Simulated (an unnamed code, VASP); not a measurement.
# One calculation of Ag, two programs

```
Ag
1.0
     2.75238    0.00000    0.00000
    -1.37619    2.38363    0.00000
     0.00000    0.00000    4.69071
Ag
2
Cartesian
  0.0000 1.5891 1.1727
  1.3762 0.7945 3.5180
```

Change from the starting cell: strain -0.040 along x and y, +0.000 along z, atoms carried along.

Alike in both runs: task single point; functional PBEsol; k mesh 24 × 24 × 14; occupations gaussian, width 0.15 eV; no spin polarisation.

|  | VASP | unnamed code |
| --- | --- | --- |
| version | VASP 6.6.1 | unnamed code |
| potentials or method | VASP PAW PBE potentials, release 64 (Ag) | scalar-relativistic, plane waves, PAW |
| plane-wave cutoff (eV) | 520 | 420 |
| valence electrons in the cell | 22 | 38 |

VASP gave:

```
gap on the k mesh at the Fermi level (eV)                     : none
pressure (GPa)                                                : 12.0
traceless stress, the component that is largest in VASP (GPa) : -4.43
```

Problem. Estimate the unnamed code's values.

Solution. gap on the k mesh at the Fermi level (eV): none; pressure (GPa): 12.4; traceless stress, the component that is largest in VASP (GPa): -4.46.

VASP's potentials were made for PBE, not for PBEsol. A gap of «none» marks a metal or a gap that the smearing closes. VASP's potentials hold 22 valence electrons a cell and the unnamed code's 38, so a difference there can come from the potentials and not from the codes.

Cost of the runs:

- unnamed code: 9 s of wall time on 2 threads of an Arm Neoverse V1, started by `dft run input.yaml --threads 2 --pin off --max-ram 5120MiB --backend cpu --events-out ev --progress --plain --runs-dir out`.

Each run was timed once on a shared host, so it is rough. A time includes anything else that the run computed. The unnamed code was a development build.
